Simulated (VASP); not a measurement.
HgTe, 6 atoms in the cell. It takes space group P3_121 (No. 152, trigonal). Conventional cell: a = 4.535 Å, b = 4.535 Å, c = 10.570 Å, α = 90.00°, β = 90.00°, γ = 120.00°. Within 3.7 Å of Hg (site symmetry 2) lie 6 Te at 2.72 to 3.63 Å. Te (site symmetry 2) has 6 Hg at 2.72 to 3.63 Å within 3.7 Å.  This cell differs from its parent crystal: biaxial strain in the a-b plane: -3.0 %, then relaxed in part.

```yaml
Program: VASP 6.6.1
Task: single point
Functional: r2SCAN
Potentials_or_basis: VASP PAW PBE potentials, release 64 (Hg, Te)
Cutoff: 520 eV
k_mesh: 6 × 6 × 4
Occupations: gaussian, width 0.02 eV
Spin: no spin polarisation
Dipole_correction: no
Further_INCAR_settings: ALGO = Normal; EDIFF = 1e-06; NBANDS = 36
```

Potentials or basis: VASP PAW PBE potentials, release 64 (Hg, Te).

Run with:

```console
$ cat potpaw_PBE.64/Hg/POTCAR potpaw_PBE.64/Te/POTCAR > POTCAR
$ cp INCAR.step1 INCAR
$ mpirun -np 1 vasp_std > vasp.out
$ cp INCAR.step2 INCAR
$ mpirun -np 1 vasp_std > vasp.out
```

Hardware: 1 thread of Intel(R) Xeon(R) 6975P-C (Granite Rapids) (shared host).

Estimate the wall time of this run.

It took 4.2 min on 1 thread of Intel(R) Xeon(R) 6975P-C (Granite Rapids), with other jobs on the host, peak memory 0.42 GiB. Counts: k points 24.
